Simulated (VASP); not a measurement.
A run of VASP 6.6.1:

The input INCAR:

```
  PREC = Accurate
  ENCUT = 520
  EDIFF = 1E-7
  ISMEAR = 0
  SIGMA = 0.15
  LREAL = False
  LASPH = True
  NELM = 100
  ALGO = Normal
  ISIF = 2
  LWAVE = False
  LCHARG = False
  GGA = PE
  NBANDS = 43
```

The input KPOINTS:

```
Automatic mesh
0
Gamma
  2 2 2
```

POSCAR

```
Sc2SnSe5
1.0
    0.0000000000      5.6524874950      5.6524874950
    5.6524874950      0.0000000000      5.6524874950
    5.6524874950      5.6524874950      0.0000000000
Sc Sn Se
2 1 5
Direct
    0.0000000000      0.0000000000      0.0000000000
    0.2500000000      0.2500000000      0.2500000000
    0.5000000000      0.5000000000      0.5000000000
    0.1252969748      0.1252969748      0.1252969748
    0.1252969748      0.1252969748      0.6241090756
    0.1252969748      0.6241090756      0.1252969748
    0.6241090756      0.1252969748      0.1252969748
    0.7500000000      0.7500000000      0.7500000000
```

Potentials or basis: VASP PAW PBE potentials, release 64 (Sc_sv, Sn_d, Se).

Launch:

```sh
$ cat potpaw_PBE.64/Sc_sv/POTCAR potpaw_PBE.64/Sn_d/POTCAR potpaw_PBE.64/Se/POTCAR > POTCAR
$ mpirun -np 1 vasp_std > vasp.out
```

Hardware: 1 thread of Intel Xeon 8481C, on a shared host.

Problem. How long does it take, and how much memory?

Solution. Wall time 110 s on 1 thread of Intel Xeon 8481C (shared host), peak memory 0.52 GiB. Counts: scf iterations 21, k points 3.
